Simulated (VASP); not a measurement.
# ZnS (P6_3mc) in VASP: further runs

The runs below take ZnS through single point, with LDA.

All numbers are computed with VASP 6.6.1; they aren't measurements. Logs are shortened: lines on timing, memory, paths and dates and some standing lists are left out, and cuts for length are marked.

**1. The cell of the first run**

The structure is hexagonal, space group P6_3mc (No. 186). Conventional cell: a = 3.738 Å, b = 3.738 Å, c = 6.143 Å, α = 90.00°, β = 90.00°, γ = 120.00°. Within 3.0 Å of Zn (site symmetry 3m) lie 4 S at 2.29 to 2.30 Å. S (site symmetry 3m) has 4 Zn at 2.29 to 2.30 Å within 3.0 Å.

**2. Single point, LDA**

Contents of INCAR:

```
SYSTEM = ZnS
ALGO = Normal ; EDIFF = 1E-6
ENCUT = 500 ; GGA = CA
GGA_COMPAT = .FALSE. ; ISIF = 2
ISMEAR = 0 ; LASPH = .TRUE.
LCHARG = .FALSE. ; LREAL = .FALSE.
LWAVE = .FALSE. ; NBANDS = 26
NELM = 120 ; PREC = Accurate
SIGMA = 0.02
```

Contents of KPOINTS:

```
k-points
0
G
  9 9 6
  0 0 0
```

Contents of POSCAR:

```
ZnS
1.0
    3.7381926201      0.0000000000      0.0000000000
   -1.8690963100      3.2373697732      0.0000000000
    0.0000000000      0.0000000000      6.1427193991
Zn S
2 2
Direct
    0.3333333333      0.6666666667      0.0015906008
    0.6666666667      0.3333333333      0.5015906008
    0.3333333333      0.6666666667      0.3754093992
    0.6666666667      0.3333333333      0.8754093992
```

Potentials or basis: VASP PAW LDA potentials, release 64 (Zn, S).

Launch:

```
> cat potpaw_LDA.64/Zn/POTCAR potpaw_LDA.64/S/POTCAR > POTCAR
> mpirun -np 1 vasp_std > vasp.out
```

OUTCAR:

```text
SYSTEM = ZnS
   EDIFF = 1E-6
   ENCUT = 500
   GGA = CA
   ISIF = 2
   ISMEAR = 0
   LASPH = .TRUE.
   LREAL = .FALSE.
   NELM = 120
   PREC = Accurate

 ion  position               nearest neighbor table
   1  0.333  0.667  0.002-   4 2.29   4 2.29   4 2.29   3 2.30
   2  0.667  0.333  0.502-   3 2.29   3 2.29   3 2.29   4 2.30
   3  0.333  0.667  0.375-   2 2.29   2 2.29   2 2.29   1 2.30
   4  0.667  0.333  0.875-   1 2.29   1 2.29   1 2.29   2 2.30

  LATTYP: Found a hexagonal cell.
 ALAT       =     3.7381926201
 C/A-ratio  =     1.6432324450

  Lattice vectors:

 A1 = (   3.7381926201,   0.0000000000,   0.0000000000)
 A2 = (  -1.8690963100,   3.2373697732,   0.0000000000)
 A3 = (   0.0000000000,   0.0000000000,   6.1427193991)

Analysis of symmetry for initial positions (statically):
=====================================================================
 Subroutine PRICEL returns:
 Original cell was already a primitive cell.

 Routine SETGRP: Setting up the symmetry group for a
 hexagonal supercell.

 Subroutine GETGRP returns: Found 12 space group operations
 (whereof  6 operations were pure point group operations)
 out of a pool of 24 trial point group operations.

The static configuration has the point symmetry C_3v.
 The point group associated with its full space group is C_6v.

Analysis of symmetry for dynamics (positions and initial velocities):
=====================================================================
 Subroutine PRICEL returns:
 Original cell was already a primitive cell.

 Routine SETGRP: Setting up the symmetry group for a
 hexagonal supercell.

 Subroutine GETGRP returns: Found 12 space group operations
 (whereof  6 operations were pure point group operations)
 out of a pool of 24 trial point group operations.

The dynamic configuration has the point symmetry C_3v.
 The point group associated with its full space group is C_6v.

 Subroutine INISYM returns: Found 12 space group operations
 (whereof  6 operations are pure point group operations),
 and found     1 'primitive' translations

----------------------------------------------------------------------------------------

                                     Primitive cell

  volume of cell :      74.3386

  direct lattice vectors                    reciprocal lattice vectors
     3.738192620  0.000000000  0.000000000     0.267508955  0.154446367  0.000000000
    -1.869096310  3.237369773  0.000000000     0.000000000  0.308892734  0.000000000
     0.000000000  0.000000000  6.142719399     0.000000000  0.000000000  0.162794348

  length of vectors
     3.738192620  3.738192620  6.142719399     0.308892734  0.308892734  0.162794348

  position of ions in fractional coordinates (direct lattice)
     0.333333333  0.666666667  0.001590601
     0.666666667  0.333333333  0.501590601
     0.333333333  0.666666667  0.375409399
     0.666666667  0.333333333  0.875409399

  ion indices of the primitive-cell ions
   primitive index   ion index
                 1           1
                 2           2
                 3           3
                 4           4

----------------------------------------------------------------------------------------

 KPOINTS: k-points

Automatic generation of k-mesh.
 Grid dimensions read from file:
 generate k-points for:    9    9    6

 Generating k-lattice:

  Cartesian coordinates                     Fractional coordinates (reciprocal lattice)
     0.029723217  0.017160707  0.000000000     0.111111111  0.000000000  0.000000000
     0.000000000  0.034321415  0.000000000     0.000000000  0.111111111  0.000000000
     0.000000000  0.000000000  0.027132391     0.000000000  0.000000000  0.166666667

  Length of vectors
     0.034321415  0.034321415  0.027132391

  Shift w.r.t. Gamma in fractional coordinates (k-lattice)
     0.000000000  0.000000000  0.000000000

 Subroutine IBZKPT returns following result:
 ===========================================

 Found     48 irreducible k-points:

 Following reciprocal coordinates:
            Coordinates               Weight
  0.000000  0.000000  0.000000      1.000000
  0.111111  0.000000  0.000000      6.000000
  0.222222 -0.000000  0.000000      6.000000
  0.333333  0.000000  0.000000      6.000000
  0.444444 -0.000000  0.000000      6.000000
  0.111111  0.111111  0.000000      6.000000
[... 16 lines left out ...]
  0.333333  0.222222  0.166667     24.000000
  0.333333  0.333333  0.166667      4.000000
 [... further k-points ...]
   k-points           NKPTS =     48   k-points in BZ     NKDIM =     48   number of bands    NBANDS=     26
   number of dos      NEDOS =    301   number of ions     NIONS =      4
   total plane-waves  NPLWV =  37632
   dimension x,y,z NGX =    28 NGY =   28 NGZ =   48
   dimension x,y,z NGXF=    56 NGYF=   56 NGZF=   96
   ions per type =               2   2
   NGX,Y,Z   is equivalent  to a cutoff of  12.45, 12.45, 12.99 a.u.
   NGXF,Y,Z  is equivalent  to a cutoff of  24.90, 24.90, 25.98 a.u.
 SYSTEM =  ZnS
   PREC   = accura    normal or accurate (medium, high low for compatibility)
   ISTART =      0    job   : 0-new  1-cont  2-samecut
   ICHARG =      2    charge: 1-file 2-atom 10-const
   ISPIN  =      1    spin polarized calculation?
   LNONCOLLINEAR =      F non collinear calculations
   LSORBIT =      F    spin-orbit coupling
   LASPH  =      T    aspherical Exc in radial PAW
   ENCUT  =  500.0 eV  36.75 Ry    6.06 a.u.   6.82  6.82 11.20*2*pi/ulx,y,z
   NELM   =    120;   NELMIN=  2; NELMDL= -5     # of ELM steps
   EDIFF  = 0.1E-05   stopping-criterion for ELM
   LREAL  =      F    real-space projection
   EDIFFG = 0.1E-04   stopping-criterion for IOM
   NSW    =      0    number of steps for IOM
   IBRION =     -1    ionic relax: 0-MD 1-quasi-New 2-CG
   NFREE  =      0    steps in history (QN), initial steepest desc. (CG)
   ISIF   =      2    stress and relaxation
   ISYM   =      2    0-nonsym 1-usesym 2-fastsym
   POTIM  = 0.5000    time-step for ionic-motion
   TEBEG  =    0.0;   TEEND  =   0.0 temperature during run
   PSTRESS=    0.0 pullay stress
   NELECT =      36.0000    total number of electrons
   NUPDOWN=      -1.0000    fix difference up-down
   EMIN   =  10.00;   EMAX   =-10.00  energy-range for DOS
   EFERMI =   0.00;   METHOD = LEGACY
   ISMEAR =     0;   SIGMA  =   0.02  broadening in eV -4-tet -1-fermi 0-gaus
   EFERMI_NEDOS =   21; number of points for ismear=-14 and -15
   IALGO  =     38    algorithm
   IMIX   =      4    mixing-type and parameters
     AMIX     =   0.40;   BMIX     =  1.00
     AMIX_MAG =   1.60;   BMIX_MAG =  1.00
  volume/ion in A,a.u.               =      18.58       125.42
  Fermi-wavevector in a.u.,A,eV,Ry     =   1.285595  2.429422 22.487084  1.652754
  Thomas-Fermi vector in A             =   2.417720
   LORBIT       =      0    0 simple, 1 ext, 2 COOP (PROOUT), +10 PAW based schemes
   GGA     = CA    functional components
   LHFCALC =     F    Hartree Fock is set to
   AEXX    =    0.0000 exact exchange contribution
   IVDW    =     0    specifies the selected vdW correction
   LEPSILON=     F    determine dielectric tensor
   LRPA    =     F    only Hartree local field effects (RPA)
 non-spin polarized calculation
 Gauss-broadening in eV      SIGMA  =   0.02
  energy-cutoff  :      500.00
  volume of cell :       74.34
 maximum number of plane-waves:      1917
 NGX is ok and might be reduce to    28

 number of electron      35.9999985 magnetization

 Free energy of the ion-electron system (eV)
  ---------------------------------------------------
  ext. energy  EPLUGINS =         0.00000000
  ---------------------------------------------------
  free energy    TOTEN  =       -16.40253762 eV

  energy without entropy =      -16.40253762  energy(sigma->0) =      -16.40253762

 E-fermi :   2.6818     XC(G=0): -10.3091

 val. band max:        2.5322014009   @ k =   0.0000   0.0000   0.0000
 cond. band min:       4.7584350239   @ k =   0.0000   0.0000   0.0000
 fundamental gap:      2.2262336230
 Fermi energy:         2.6818242152

 k-point     1 :       0.0000    0.0000    0.0000
  band No.  band energies     occupation
      1     -11.0436      2.00000
      2      -9.9761      2.00000
      3      -4.2365      2.00000
      4      -4.2163      2.00000
      5      -4.2163      2.00000
      6      -4.1270      2.00000
[... 18 lines left out ...]
     25      10.1352      0.00000
     26      11.7985      0.00000

 k-point     2 :       0.1111    0.0000    0.0000
  band No.  band energies     occupation
      1     -10.9498      2.00000
      2      -9.9228      2.00000
      3      -4.2312      2.00000
      4      -4.2125      2.00000
      5      -4.1981      2.00000
      6      -4.1189      2.00000
[... 18 lines left out ...]
     25      10.5382      0.00000
     26      11.1727      0.00000

 k-point     3 :       0.2222   -0.0000    0.0000
  band No.  band energies     occupation
      1     -10.6904      2.00000
      2      -9.7903      2.00000
      3      -4.2459      2.00000
      4      -4.1762      2.00000
      5      -4.1572      2.00000
      6      -4.0759      2.00000
[... 18 lines left out ...]
     25      10.7033      0.00000
     26      11.4084      0.00000

 k-point     4 :       0.3333    0.0000    0.0000
  band No.  band energies     occupation
      1     -10.3380      2.00000
      2      -9.6578      2.00000
      3      -4.2416      2.00000
      4      -4.1373      2.00000
      5      -4.1224      2.00000
      6      -3.9697      2.00000
[... 18 lines left out ...]
     25      11.1419      0.00000
     26      12.3170      0.00000
[... 496 lines left out ...]
      1     -10.1224      2.00000
      2      -9.6511      2.00000
      3      -4.1766      2.00000
      4      -4.1382      2.00000
      5      -4.0519      2.00000
      6      -3.9960      2.00000
[... 18 lines left out ...]
     25      10.9314      0.00000
     26      11.8726      0.00000

 k-point    23 :       0.3333    0.2222    0.1667
  band No.  band energies     occupation
      1      -9.8686      2.00000
      2      -9.6313      2.00000
      3      -4.1894      2.00000
      4      -4.0756      2.00000
      5      -3.9856      2.00000
      6      -3.9044      2.00000
[... 18 lines left out ...]
     25      11.7198      0.00000
     26      12.5665      0.00000

 k-point    24 :       0.3333    0.3333    0.1667
  band No.  band energies     occupation
      1      -9.7027      2.00000
      2      -9.7027      2.00000
      3      -4.1921      2.00000
      4      -4.0121      2.00000
      5      -4.0121      2.00000
      6      -3.8779      2.00000
[... 18 lines left out ...]
     25      12.5720      0.00000
     26      12.6963      0.00000

 [... further k-points ...]

------------------------ aborting loop because EDIFF is reached ----------------------------------------

  FORCE on cell =-STRESS in cart. coord.  units (eV):
  Direction    XX          YY          ZZ          XY          YZ          ZX
  --------------------------------------------------------------------------------------
  -------------------------------------------------------------------------------------
  Total        0.1044985      0.1044985      0.1110176      0.0000000      0.0000000      0.0000000
  in kB        2.2521942      2.2521942      2.3926977      0.0000000      0.0000000      0.0000000
  external PRESSURE =       2.2990287 kB  Pullay stress =       0.0000000 kB

 VOLUME and BASIS-vectors are now :
 -----------------------------------------------------------------------------
  energy-cutoff  :      500.00
  volume of cell :       74.34
      direct lattice vectors                 reciprocal lattice vectors
     3.738192620  0.000000000  0.000000000     0.267508955  0.154446367  0.000000000
    -1.869096310  3.237369773  0.000000000     0.000000000  0.308892734  0.000000000
     0.000000000  0.000000000  6.142719399     0.000000000  0.000000000  0.162794348

 POSITION                                       TOTAL-FORCE (eV/Angst)
 -----------------------------------------------------------------------------------
     -0.00000      2.15825      0.00977        -0.000000     -0.000000      0.001050
      1.86910      1.07912      3.08113         0.000000      0.000000      0.001050
     -0.00000      2.15825      2.30603        -0.000000      0.000000     -0.001050
      1.86910      1.07912      5.37739         0.000000      0.000000     -0.001050
 -----------------------------------------------------------------------------------
    total drift:                               -0.000001     -0.000001      0.002431

  FREE ENERGIE OF THE ION-ELECTRON SYSTEM (eV)
  ---------------------------------------------------
  free  energy   TOTEN  =       -16.4025376204 eV

  energy  without entropy=      -16.4025376204  energy(sigma->0) =      -16.40253762
```

It took 62 s on 1 thread of Intel Xeon (Emerald Rapids), shared host; peak memory 0.2 GiB.

Results:

```
Free energy            : -16.4025 eV
Pressure               : 0.2 GPa
Band gap on the k mesh : 2.23 eV
```

(Continued in part 2 of 2.)
